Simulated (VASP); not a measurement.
# Ta3AlN4 (Pmmm) in VASP: a series of runs

Ta3AlN4 is run at these levels: PBE; tasks: single point.

Everything below comes from runs of VASP 6.6.1. Logs are shortened: lines on timing, memory, paths and dates and some standing lists are left out, and cuts for length are marked.

**1. The cell of the first run**

The structure is orthorhombic, space group Pmmm (No. 47). Conventional cell: a = 2.949 Å, b = 4.344 Å, c = 6.444 Å, α = 90.00°, β = 90.00°, γ = 90.00°. Within 3.3 Å of Ta (site symmetry mmm) lie 6 N at 2.17 to 2.36 Å and 10 Ta at 2.95 to 3.08 Å and 2 Al at 3.22 Å. Within 3.3 Å of Ta (site symmetry mm2) lie 6 N at 2.18 Å and 8 Ta at 2.95 to 3.22 Å and 4 Al at 3.08 Å. Al (site symmetry mmm) has 6 N at 2.02 to 2.17 Å within 2.7 Å. Within 3.0 Å of N (site symmetry mmm) lie 6 Ta at 2.17 to 2.18 Å and 2 N at 2.95 Å. Within 2.8 Å of N (site symmetry mm2) lie 2 Al at 2.02 Å and 4 Ta at 2.18 to 2.36 Å and 1 N at 2.76 Å. Within 3.0 Å of N (site symmetry mmm) lie 2 Al at 2.17 Å and 4 Ta at 2.18 Å and 10 N at 2.95 to 2.97 Å.

**2. Single point, PBE, collinear spin**

Contents of INCAR:

```
SYSTEM = Ta3AlN4
PREC = Accurate
ENCUT = 520
EDIFF = 1E-7
ISMEAR = 0
SIGMA = 0.1
LREAL = .FALSE.
LASPH = .TRUE.
NELM = 150
ALGO = Normal
ISIF = 2
LWAVE = .FALSE.
LCHARG = .FALSE.
ISPIN = 2
MAGMOM = 1 1 1 0 0 0 0 0
LORBIT = 11
LMAXMIX = 4
GGA = PE
NBANDS = 42
```

Contents of KPOINTS:

```
Automatic mesh
0
G
  6 4 4
  0 0 0
```

Contents of POSCAR:

```
Ta3AlN4
1.0
    2.9487344823      0.0000000000      0.0000000000
    0.0000000000      4.3444388040      0.0000000000
    0.0000000000      0.0000000000      6.4435239956
Ta Al N
3 1 4
Direct
    0.0000000000      0.0000000000      0.0000000000
    0.5000000000      0.5000000000      0.2499074529
    0.5000000000      0.5000000000      0.7500925471
    0.0000000000      0.0000000000      0.5000000000
    0.0000000000      0.5000000000      0.0000000000
    0.5000000000      0.0000000000      0.2857124120
    0.0000000000      0.5000000000      0.5000000000
    0.5000000000      0.0000000000      0.7142875880
```

Potentials or basis: VASP PAW PBE potentials, release 64 (Ta_pv, Al, N).

Run with:

```bash
$ cat potpaw_PBE.64/Ta_pv/POTCAR potpaw_PBE.64/Al/POTCAR potpaw_PBE.64/N/POTCAR > POTCAR
$ mpirun -np 1 vasp_std > vasp.out
```

OUTCAR:

```text
SYSTEM = Ta3AlN4
   PREC = Accurate
   ENCUT = 520
   EDIFF = 1E-7
   ISMEAR = 0
   LREAL = .FALSE.
   LASPH = .TRUE.
   NELM = 150
   ISIF = 2
   ISPIN = 2
   LORBIT = 11
   GGA = PE

 ion  position               nearest neighbor table
   1  0.000  0.000  0.000-   5 2.17   5 2.17   8 2.36   6 2.36   6 2.36   8 2.36   3 3.08   3 3.08
                             2 3.08   3 3.08   2 3.08   2 3.08   2 3.08   3 3.08   4 3.22   4 3.22
   2  0.500  0.500  0.250-   5 2.18   5 2.18   7 2.18   7 2.18   6 2.18   6 2.18   1 3.08   1 3.08
                             1 3.08   1 3.08   4 3.08   4 3.08   4 3.08   4 3.08   3 3.22   3 3.22
   3  0.500  0.500  0.750-   5 2.18   5 2.18   7 2.18   7 2.18   8 2.18   8 2.18   1 3.08   1 3.08
                             1 3.08   1 3.08   4 3.08   4 3.08   4 3.08   4 3.08   2 3.22   2 3.22
   4  0.000  0.000  0.500-   6 2.02   8 2.02   6 2.02   8 2.02   7 2.17   7 2.17   3 3.08   3 3.08
                             2 3.08   3 3.08   2 3.08   2 3.08   2 3.08   3 3.08   1 3.22   1 3.22
   5  0.000  0.500  0.000-   1 2.17   1 2.17   3 2.18   2 2.18   2 2.18   3 2.18
   6  0.500  0.000  0.286-   4 2.02   4 2.02   2 2.18   2 2.18   1 2.36   1 2.36
   7  0.000  0.500  0.500-   4 2.17   4 2.17   2 2.18   3 2.18   2 2.18   3 2.18
   8  0.500  0.000  0.714-   4 2.02   4 2.02   3 2.18   3 2.18   1 2.36   1 2.36

  LATTYP: Found a simple orthorhombic cell.
 ALAT       =     2.9487344823
 B/A-ratio  =     1.4733231595
 C/A-ratio  =     2.1851828418

  Lattice vectors:

 A1 = (   2.9487344823,   0.0000000000,   0.0000000000)
 A2 = (   0.0000000000,   4.3444388040,   0.0000000000)
 A3 = (   0.0000000000,   0.0000000000,   6.4435239956)

Analysis of symmetry for initial positions (statically):
=====================================================================
 Subroutine PRICEL returns:
 Original cell was already a primitive cell.

 Routine SETGRP: Setting up the symmetry group for a
 simple orthorhombic supercell.

 Subroutine GETGRP returns: Found  8 space group operations
 (whereof  8 operations were pure point group operations)
 out of a pool of  8 trial point group operations.

The static configuration has the point symmetry D_2h.

Analysis of symmetry for dynamics (positions and initial velocities):
=====================================================================
 Subroutine PRICEL returns:
 Original cell was already a primitive cell.

 Routine SETGRP: Setting up the symmetry group for a
 simple orthorhombic supercell.

 Subroutine GETGRP returns: Found  8 space group operations
 (whereof  8 operations were pure point group operations)
 out of a pool of  8 trial point group operations.

The dynamic configuration has the point symmetry D_2h.

Analysis of structural, dynamic, and magnetic symmetry:
=====================================================================
 Subroutine PRICEL returns:
[... 175 lines left out ...]
 cond. band min:       9.8735266462   @ k =   0.3333   0.2500   0.5000
 fundamental gap:      0.0976288241
 Fermi energy:         9.7933235512

 spin component 1

 k-point     1 :       0.0000    0.0000    0.0000
  band No.  band energies     occupation
      1     -26.5272      1.00000
      2     -26.5233      1.00000
      3     -26.2948      1.00000
      4     -26.2534      1.00000
      5     -26.0563      1.00000
      6     -25.9785      1.00000
[... 1021 lines left out ...]
     39      15.4967      0.00000
     40      15.5502      0.00000

 [... further k-points ...]

 spin component 2

 k-point     1 :       0.0000    0.0000    0.0000
  band No.  band energies     occupation
      1     -26.5272      1.00000
      2     -26.5234      1.00000
      3     -26.2949      1.00000
      4     -26.2534      1.00000
      5     -26.0563      1.00000
      6     -25.9785      1.00000
[... 1021 lines left out ...]
     39      15.4967      0.00000
     40      15.5502      0.00000

 [... further k-points ...]

 [bands above 40 left out]

------------------------ aborting loop because EDIFF is reached ----------------------------------------

  FORCE on cell =-STRESS in cart. coord.  units (eV):
  Direction    XX          YY          ZZ          XY          YZ          ZX
  --------------------------------------------------------------------------------------
  -------------------------------------------------------------------------------------
  Total        0.2454951      0.2957121      0.2638184     -0.0000000      0.0000000      0.0000000
  in kB        4.7649742      5.7396697      5.1206246     -0.0000000      0.0000000      0.0000000
  external PRESSURE =       5.2084228 kB  Pullay stress =       0.0000000 kB

 VOLUME and BASIS-vectors are now :
 -----------------------------------------------------------------------------
  energy-cutoff  :      520.00
  volume of cell :       82.55
      direct lattice vectors                 reciprocal lattice vectors
     2.948734482  0.000000000  0.000000000     0.339128533  0.000000000  0.000000000
     0.000000000  4.344438804  0.000000000     0.000000000  0.230179327  0.000000000
     0.000000000  0.000000000  6.443523996     0.000000000  0.000000000  0.155194580

 POSITION                                       TOTAL-FORCE (eV/Angst)
 -----------------------------------------------------------------------------------
      0.00000      0.00000      0.00000         0.000000      0.000000      0.000000
      1.47437      2.17222      1.61028         0.000000      0.000000      0.009235
      1.47437      2.17222      4.83324         0.000000      0.000000     -0.009235
      0.00000      0.00000      3.22176         0.000000      0.000000      0.000000
      0.00000      2.17222      0.00000         0.000000      0.000000      0.000000
      1.47437      0.00000      1.84099         0.000000      0.000000      0.027687
      0.00000      2.17222      3.22176         0.000000      0.000000      0.000000
      1.47437      0.00000      4.60253         0.000000      0.000000     -0.027687
 -----------------------------------------------------------------------------------
    total drift:                                0.000000     -0.000000     -0.000000

  FREE ENERGIE OF THE ION-ELECTRON SYSTEM (eV)
  ---------------------------------------------------
  free  energy   TOTEN  =       -79.5672232612 eV

  energy  without entropy=      -79.5553293721  energy(sigma->0) =      -79.56127632

 total charge

# of ion       s       p       d       tot
------------------------------------------
    1        0.261   6.184   2.451   8.897
    2        0.287   6.239   2.429   8.956
    3        0.287   6.239   2.429   8.956
    4        0.324   0.354   0.000   0.678
    5        1.233   2.551   0.000   3.784
    6        1.227   2.536   0.000   3.763
    7        1.230   2.545   0.000   3.775
    8        1.227   2.536   0.000   3.763
--------------------------------------------------
tot          6.077  29.185   7.309  42.571

 magnetization (x)

# of ion       s       p       d       tot
------------------------------------------
    1       -0.000  -0.000  -0.000  -0.000
    2        0.000  -0.000  -0.000  -0.000
    3        0.000  -0.000  -0.000  -0.000
    4        0.000   0.000   0.000   0.000
    5        0.000   0.000   0.000   0.000
    6        0.000  -0.000   0.000  -0.000
    7        0.000  -0.000   0.000  -0.000
    8        0.000  -0.000   0.000  -0.000
--------------------------------------------------
tot          0.000  -0.000  -0.000  -0.000
```

stdout:

```text
POSCAR found type information on POSCAR TaAlN
 POSCAR found :  3 types and       8 ions
 scaLAPACK will be used
 LDA part: xc-table for (Slater+PW92), standard interpolation
 POSCAR, INCAR and KPOINTS ok, starting setup
 FFT: planning ... GRIDC
 FFT: planning ... GRID_SOFT
 FFT: planning ... GRID
 WAVECAR not read
 entering main loop
```

Wall time 3.7 min (1 thread of Intel Xeon Platinum 8488C (Sapphire Rapids), shared host); peak memory 0.33 GiB.

Results:

```yaml
Free_energy: -79.5672 eV
Pressure: 0.5 GPa
Largest_force: 0.028 eV/Å
Band_gap_on_the_k_mesh: zero (filled and empty bands overlap)
Net_moment: 0.00 μB per cell
Valence_electrons_inside_the_program's_atomic_spheres: Ta 8.90, 8.96 (each value once); Al 0.68; N 3.78, 3.76, 3.77 (each value once)
```

Forces in eV/Å, atoms in the order of the input:
```
Ta   0.000  0.000  0.000
Ta   0.000  0.000  0.009
Ta   0.000  0.000 -0.009
Al   0.000  0.000  0.000
N    0.000  0.000  0.000
N    0.000  0.000  0.028
N    0.000  0.000  0.000
N    0.000  0.000 -0.028
```

Caveat: the k points lie up to 0.36 Å⁻¹ apart, too coarse for converged energies and pressures of a metal; spin-orbit coupling is left out, which moves the levels of the heavy elements.

**3. Single point, PBE**

Contents of INCAR:

```
PREC = Accurate
ENCUT = 520
EDIFF = 1E-6
ISMEAR = 0
SIGMA = 0.1
LREAL = False
LASPH = True
NELM = 60
ALGO = Normal
ISIF = 2
LWAVE = False
LCHARG = False
GGA = PE
NBANDS = 38
```

Contents of KPOINTS:

```
Automatic mesh
0
Gamma
  6 4 4
```

POSCAR is that of step 2.

Potentials or basis: VASP PAW PBE potentials, release 64 (Ta_pv, Al, N).

Run with:

```bash
$ cat potpaw_PBE.64/Ta_pv/POTCAR potpaw_PBE.64/Al/POTCAR potpaw_PBE.64/N/POTCAR > POTCAR
$ mpirun -np 1 vasp_std > vasp.out
```

Run time: 43 s. Hardware: 1 thread of Intel Xeon 6975P-C (Granite Rapids), shared host; peak memory 0.23 GiB.

Results (log left out):

```yaml
Free_energy: -79.5672 eV
Pressure: 0.5 GPa
Largest_force: 0.028 eV/Å
Band_gap_on_the_k_mesh: zero (bands 28 and 29 overlap by 2.17 eV)
```

Forces on the atoms (eV/Å):
```
Ta   0.000  0.000  0.000
Ta   0.000  0.000  0.009
Ta   0.000  0.000 -0.009
Al   0.000  0.000  0.000
N    0.000  0.000  0.000
N    0.000  0.000  0.028
N    0.000  0.000  0.000
N    0.000  0.000 -0.028
```

Stress tensor (GPa, compression positive):
```
0.47 0.00 0.00
0.00 0.57 0.00
0.00 0.00 0.51
```

Levels at points of the mesh, in eV from the Fermi level:
| k point | band 25 | band 26 | band 27 | band 28 | band 29 | band 30 | band 31 | band 32 |
| --- | --- | --- | --- | --- | --- | --- | --- | --- |
| (0.00, 0.00, 0.00) | -3.18 | -3.16 | -2.29 | -1.87 | -0.63 | 0.71 | 0.91 | 1.04 |
| (0.50, 0.00, 0.00) | -4.60 | -4.50 | -4.01 | 0.56 | 0.57 | 0.99 | 2.17 | 2.42 |
| (0.00, 0.50, 0.00) | -4.14 | -3.91 | -2.80 | 0.77 | 1.26 | 1.38 | 1.54 | 1.58 |
| (0.50, 0.50, 0.00) | -4.87 | -0.34 | -0.26 | 0.29 | 0.66 | 0.88 | 2.09 | 3.01 |
| (0.00, 0.00, 0.50) | -3.68 | -2.88 | -1.67 | -1.39 | -0.54 | -0.28 | 0.78 | 0.82 |
| (0.50, 0.00, 0.50) | -4.35 | -3.54 | -2.89 | -1.30 | -0.58 | 2.58 | 2.59 | 3.17 |
| (0.00, 0.50, 0.50) | -4.27 | -2.00 | -1.64 | -1.63 | 0.96 | 1.10 | 2.08 | 2.35 |
| (0.50, 0.50, 0.50) | -4.26 | -0.35 | 0.21 | 0.47 | 0.54 | 0.86 | 1.02 | 2.56 |

Caveat: the k points lie up to 0.36 Å⁻¹ apart, too coarse for converged energies and pressures of a metal; spin-orbit coupling is left out, which moves the levels of the heavy elements.

**4. Single point, PBE**

This run uses another cell than the first one, of 13.38 Å³/atom.

Contents of INCAR:

```
SYSTEM = Ta3AlN4
  PREC = Accurate
  ENCUT = 520
  EDIFF = 1E-6
  ISMEAR = 0
  SIGMA = 0.1
  LREAL = .FALSE.
  LASPH = .TRUE.
  NELM = 80
  ALGO = Normal
  ISIF = 2
  LWAVE = .FALSE.
  LCHARG = .FALSE.
  GGA = PE
  NBANDS = 38
```

Contents of KPOINTS:

```
Automatic mesh
0
G
  6 4 4
  0 0 0
```

Contents of POSCAR:

```
Ta3AlN4
1.0
    3.3573092400      0.0000000000      0.0000000000
    0.0000000000      4.7479522600      0.0000000000
    0.0000000000      0.0000000000      6.7146184800
Ta Al N
3 1 4
Direct
    0.0000000000      0.0000000000      0.0000000000
    0.5000000000      0.5000000000      0.2500000000
    0.5000000000      0.5000000000      0.7500000000
    0.0000000000      0.0000000000      0.5000000000
    0.0000000000      0.5000000000      0.0000000000
    0.5000000000      0.0000000000      0.2500000000
    0.0000000000      0.5000000000      0.5000000000
    0.5000000000      0.0000000000      0.7500000000
```

Run with:

```bash
$ cat potpaw_PBE.64/Ta_pv/POTCAR potpaw_PBE.64/Al/POTCAR potpaw_PBE.64/N/POTCAR > POTCAR
$ mpirun -np 1 vasp_std > vasp.out
```

Wall time 74 s (1 thread of Intel Xeon 6975P-C (Granite Rapids), shared host); peak memory 0.28 GiB.

It converged, with:

```
Free energy            : -74.9339 eV
Pressure               : -40.7 GPa
Largest force          : 0.666 eV/Å
Band gap on the k mesh : zero (bands 28 and 29 overlap by 1.35 eV)
```

Forces in eV/Å, atoms in the order of the input:
```
Ta   0.000  0.000  0.000
Ta   0.000  0.000 -0.500
Ta   0.000  0.000  0.500
Al   0.000  0.000  0.000
N    0.000  0.000  0.000
N    0.000  0.000  0.666
N    0.000  0.000  0.000
N    0.000  0.000 -0.666
```

Stress tensor (GPa, compression positive):
```
-41.61   0.00   0.00
  0.00 -44.53   0.00
  0.00   0.00 -36.00
```

Levels at points of the mesh, in eV from the Fermi level:
```
           k point  band 25  band 26  band 27  band 28  band 29  band 30  band 31  band 32
(0.00, 0.00, 0.00)    -2.82    -2.81    -1.17    -0.99    -0.72    -0.30     0.42     0.54
(0.50, 0.00, 0.00)    -3.52    -3.19    -2.77    -0.11     0.43     0.71     1.20     1.60
(0.00, 0.50, 0.00)    -3.59    -2.89    -1.05     0.48     0.74     1.09     1.28     1.32
(0.50, 0.50, 0.00)    -4.21     0.06     0.09     0.59     0.65     0.86     1.36     1.42
(0.00, 0.00, 0.50)    -3.12    -1.39    -0.98    -0.90    -0.39     0.12     0.20     0.23
(0.50, 0.00, 0.50)    -3.73    -1.95    -1.78    -0.98    -0.61     1.01     1.65     1.71
(0.00, 0.50, 0.50)    -3.32    -1.01    -0.94    -0.63     0.51     1.16     1.17     1.20
(0.50, 0.50, 0.50)    -3.50     0.05     0.26     0.44     0.58     0.66     0.67     1.80
```

Caveat: the stress differs along the axes, from -45 to -36 GPa; spin-orbit coupling is left out, which moves the levels of the heavy elements.

**5. Summary**

```tsv
spin	cell	gap on the mesh (eV)	pressure (GPa)	largest force (eV/Å)
collinear	a = 2.949, b = 4.344, c = 6.444 Å, 8 atoms, atomic positions A	none	0.5	0.03
off	a = 2.949, b = 4.344, c = 6.444 Å, 8 atoms, atomic positions A	none	0.5	0.03
off	a = 3.357, b = 4.748, c = 6.715 Å, 8 atoms, atomic positions B	none	-40.7	0.67
```

Alike in all rows: task single point; level PBE; potentials or basis VASP PAW PBE potentials, release 64 (Ta_pv, Al, N); k mesh 6 × 4 × 4; cutoff (eV) 520; smearing gaussian 0.1 eV.

Caveats: some runs use coarse meshes; spin-orbit coupling is left out, which moves the levels of the heavy elements; the stress differs along the axes, from -45 to -36 GPa (at least some runs).

Absolute energies hang on the potentials; compare differences alone.

The gap in the log of VASP goes by the Fermi energy; the results here count the filled bands.